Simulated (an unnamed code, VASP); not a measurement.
**Two plane-wave programs on Mg2Si**

```
CELL_PARAMETERS angstrom
0.00000 3.16897 3.16897
3.16897 0.00000 3.16897
3.16897 3.16897 0.00000
ATOMIC_POSITIONS crystal
Mg 0.25000 0.25000 0.25000
Mg 0.75000 0.75000 0.75000
Si 0.00000 0.00000 0.00000
```

Alike in both runs: task single point; functional PBE; k mesh 6 × 6 × 6; occupations gaussian, width 0.001 eV; no spin polarisation.

```csv
,VASP,unnamed code
version,VASP 6.6.1,unnamed code
potentials or method,"VASP PAW PBE potentials, release 64 (Mg, Si)",plane waves
plane-wave cutoff (eV),600,420
valence electrons in the cell,8,24
```

The unnamed code gave:

| Property | Result |
| --- | --- |
| gap on the k mesh at the Fermi level (eV) | 0.20 |
| pressure (GPa) | 0.7 |

**Question.** Which values does VASP return?

**Answer.** gap on the k mesh at the Fermi level (eV): 0.19; pressure (GPa): 0.6.

With one functional, cell and mesh, what is left measures potentials, basis and numerics. VASP's potentials hold 8 valence electrons a cell and the unnamed code's 24, so a difference there can come from the potentials and not from the codes.

Run times:

|  | VASP | unnamed code |
| --- | --- | --- |
| wall time | not given | 0.36 s |
| run on | 1 core | 4 threads |
| processor | Intel Xeon 8259CL | Arm Neoverse V2 |
| launch command | `mpirun -np 1 vasp_std > vasp.out` | `dft run input.yaml --threads 4 --pin off --max-ram 5529MiB --backend cpu --events-out ev --progress --plain --runs-dir out` |

Each time is that of a single run on a shared host, so it is rough. A run may also have computed things that aren't shown. The unnamed code was a development build.
